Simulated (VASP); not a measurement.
Input of a VASP 6.6.1 run:

INCAR

```
ALGO = Normal
EDIFF = 1E-6
ENCUT = 600
GGA = PE
GGA_COMPAT = F
ISIF = 2
ISMEAR = 0
LASPH = T
LCHARG = F
LREAL = F
LWAVE = F
NBANDS = 29
NELM = 120
PREC = Accurate
SIGMA = 0.15
```

The input KPOINTS:

```
k-points
0
Gamma
  3 3 3
```

The input POSCAR:

```
Sb2TeO4
1.0
   -2.6621389452      2.6621389452      5.7019522321
    2.6621389452     -2.6621389452      5.7019522321
    2.6621389452      2.6621389452     -5.7019522321
Sb Te O
2 1 4
Direct
    0.7500000000      0.2500000000      0.5000000000
    0.2500000000      0.7500000000      0.5000000000
    0.5000000000      0.5000000000      0.0000000000
    0.1152686975      0.1152686975      0.5828748957
    0.4676061983      0.8847313025      0.0000000000
    0.5323938017      0.5323938017      0.4171251043
    0.8847313025      0.4676061983      0.0000000000
```

Potentials or basis: VASP PAW PBE potentials, release 64 (Sb, Te, O).

Command:

```bash
$ cat potpaw_PBE.64/Sb/POTCAR potpaw_PBE.64/Te/POTCAR potpaw_PBE.64/O/POTCAR > POTCAR
$ mpirun -np 1 vasp_std > vasp.out
```

Q: Estimate the band gap on the k mesh.

A: Zero (bands 20 and 21 overlap by 0.05 eV).

Q: Predict the largest force.

A: 0.011 eV/Å.

Q: What does it give for the pressure?

A: -0.1 GPa.

Stress tensor (GPa, compression positive):
```
-0.23  0.00  0.00
 0.00 -0.23  0.00
 0.00  0.00  0.28
```

Caveat: the k points lie up to 0.43 Å⁻¹ apart; semilocal functionals underestimate gaps, and a narrow one can read as zero; spin-orbit coupling is left out, which moves the levels of the heavy elements.

Time and hardware: the PBE single point behind this (7 atoms in its input) took 78 s of wall time on one MPI rank of Intel Xeon (Emerald Rapids). The host was shared with other jobs, which can slow a run.
